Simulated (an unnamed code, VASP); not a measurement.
**Two plane-wave programs on Nb2WS2**

```
Nb W S
1.0
     3.21984    0.00000    0.00000
    -1.60992    2.78847    0.00000
     0.00000    0.00000   10.89851
Nb W S
2 1 2
Direct
  0.33333 0.66667 0.19231
  0.66667 0.33333 0.80769
  0.00000 0.00000 0.00000
  0.66667 0.33333 0.33954
  0.33333 0.66667 0.66046
```

Alike in both runs: functional PBE; k mesh 12 × 12 × 4; occupations gaussian, width 0.1 eV; no spin polarisation.

The unnamed code relaxed the structure, and its values are those at the end. VASP's run is a single point on that final structure, the one shown.

|  | VASP | unnamed code |
| --- | --- | --- |
| version | VASP 6.6.1 | unnamed code |
| potentials or method | VASP PAW PBE potentials, release 64 (Nb_sv, W_sv, S) | scalar-relativistic, plane waves, PAW |
| plane-wave cutoff (eV) | 520 | 420 |
| valence electrons in the cell | 52 | 52 |

The unnamed code gave:

| Quantity | Value |
| --- | --- |
| gap on the k mesh at the Fermi level (eV) | none |
| pressure (GPa) | 0.0 |
| rms of the force components (eV/Å) | 0.001 |

Problem. Which values does VASP return?

Solution. gap on the k mesh at the Fermi level (eV): none; pressure (GPa): -0.3; rms of the force components (eV/Å): 0.018.

A gap of «none» marks a metal or a gap that the smearing closes.

Neither program's run includes spin-orbit coupling.

How long it took:

- unnamed code: 136 s of wall time on 1 thread of an Arm Neoverse N1, started by `dft run input.yaml --threads 1 --pin off --max-ram 2560MiB --backend cpu --events-out ev --progress --plain --runs-dir out`.

Each time is that of a single run on a shared host, so it is rough. The unnamed code's time covers its whole relaxation, of 6 steps. The unnamed code was a development build.
